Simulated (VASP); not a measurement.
Input of a VASP 6.6.1 run:

The input INCAR:

```
PREC = Accurate
ENCUT = 400
EDIFF = 1E-6
ISMEAR = -1
SIGMA = 0.19
LREAL = F
LASPH = T
NELM = 120
ALGO = Normal
ISIF = 2
LWAVE = F
LCHARG = F
GGA = PS
NBANDS = 15
GGA_COMPAT = F
```

KPOINTS

```
Automatic mesh
0
Gamma
  4 4 4
```

File POSCAR:

```
CsBr
1.0
    0.0000000000      3.6569616476      3.6569616476
    3.6569616476      0.0000000000      3.6569616476
    3.6569616476      3.6569616476      0.0000000000
Cs Br
1 1
Direct
    0.0276434400      0.0121513443     -0.0190877036
    0.4540203480      0.4797884608      0.5317488088
```

Potentials or basis: VASP PAW PBE potentials, release 64 (Cs_sv, Br).

Run with:

```sh
$ cat potpaw_PBE.64/Cs_sv/POTCAR potpaw_PBE.64/Br/POTCAR > POTCAR
$ mpirun -np 1 vasp_std > vasp.out
```

Problem. Predict the largest force.

Solution. 0.438 eV/Å.

Problem. What does it give for the band gap on the k mesh?

Solution. 4.22 eV (least direct gap 4.24 eV).

Forces in eV/Å, atoms in the order of the input:
```
Cs   0.039 -0.048 -0.434
Br  -0.039  0.048  0.434
```

Caveat: the atoms stand as in a frame of molecular dynamics; the structure was generated, so it needn't be the stable form of CsBr; the PAW data sets were made with another functional, which shifts forces and pressure a little; spin-orbit coupling is left out, which moves the levels of the heavy elements. A k mesh can miss the band edges.

The PBEsol single point behind this (2 atoms in its input) took 55 s of wall time on one MPI rank of Intel Xeon 8259CL. The host was shared with other jobs.
